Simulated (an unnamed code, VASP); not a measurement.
**AlAs: VASP beside the unnamed code**

INCAR

```
SYSTEM = AlAs
  PREC = Accurate
  ENCUT = 500
  EDIFF = 1E-6
  ISMEAR = 0
  SIGMA = 0.1
  LREAL = .FALSE.
  LASPH = .TRUE.
  NELM = 120
  ALGO = Normal
  ISIF = 2
  LWAVE = .FALSE.
  LCHARG = .TRUE.
  GGA = PS
  LELF = .TRUE.
  LVHAR = .TRUE.
  NBANDS = 11
  GGA_COMPAT = .FALSE.
```

File KPOINTS:

```
Automatic mesh
0
G
  8 8 8
  0 0 0
```

The input POSCAR:

```
AlAs
1.0
    0.0000000000      2.8304000000      2.8304000000
    2.8304000000      0.0000000000      2.8304000000
    2.8304000000      2.8304000000      0.0000000000
As Al
1 1
Direct
    0.2500000000      0.2500000000      0.2500000000
    0.0000000000      0.0000000000      0.0000000000
```

input.yaml

```yaml
crystal:
  lattice:
    - [0.0, 2.8304, 2.8304]
    - [2.8304, 0.0, 2.8304]
    - [2.8304, 2.8304, 0.0]
  atoms:
    - { symbol: As, position: [0.25, 0.25, 0.25] }
    - { symbol: Al, position: [0.0, 0.0, 0.0] }
kpoints:
  mp_grid: { grid: [8, 8, 8] }
scf:
  occupations: { method: gaussian, width: 0.1 }
hamiltonian:
  xc: pbesol
  pseudopotentials: { kind: all_electron, lapw: { basis_error: 0.001 } }
output:
  forces: true
  stress: true
  eigenvalues: true
```

Alike in both runs: task single point; functional PBEsol; k mesh 8 × 8 × 8; occupations gaussian, width 0.1 eV; no spin polarisation.

|  | VASP | unnamed code |
| --- | --- | --- |
| version | VASP 6.6.1 | unnamed code |
| potentials or method | VASP PAW PBE potentials, release 64 (As, Al), cutoff 500 eV | all-electron LAPW, scalar-relativistic |

VASP gave:

| Item | Value |
| --- | --- |
| gap on the k mesh at the Fermi level (eV) | 1.32 |
| least direct gap on the mesh (eV) | 1.98 |
| pressure (GPa) | 0.8 |

Task: What did the unnamed code give for the same quantities?

Result: gap on the k mesh at the Fermi level (eV): 1.33; least direct gap on the mesh (eV): 1.96; pressure (GPa): 0.5.

VASP's potentials were made for PBE, not for PBEsol. The unnamed code ran all-electron here, and VASP with PAW potentials.

Run times:

- unnamed code: 10 s of wall time on 1 thread of an Intel Xeon at 2.7 GHz, started by `dft run input.yaml --threads 1 --pin off --max-ram 3072MiB --backend cpu --events-out ev --progress --plain --runs-dir out`.

Each run was timed once on a shared host, so it is rough. A time includes anything else that the run computed. The unnamed code was a development build.
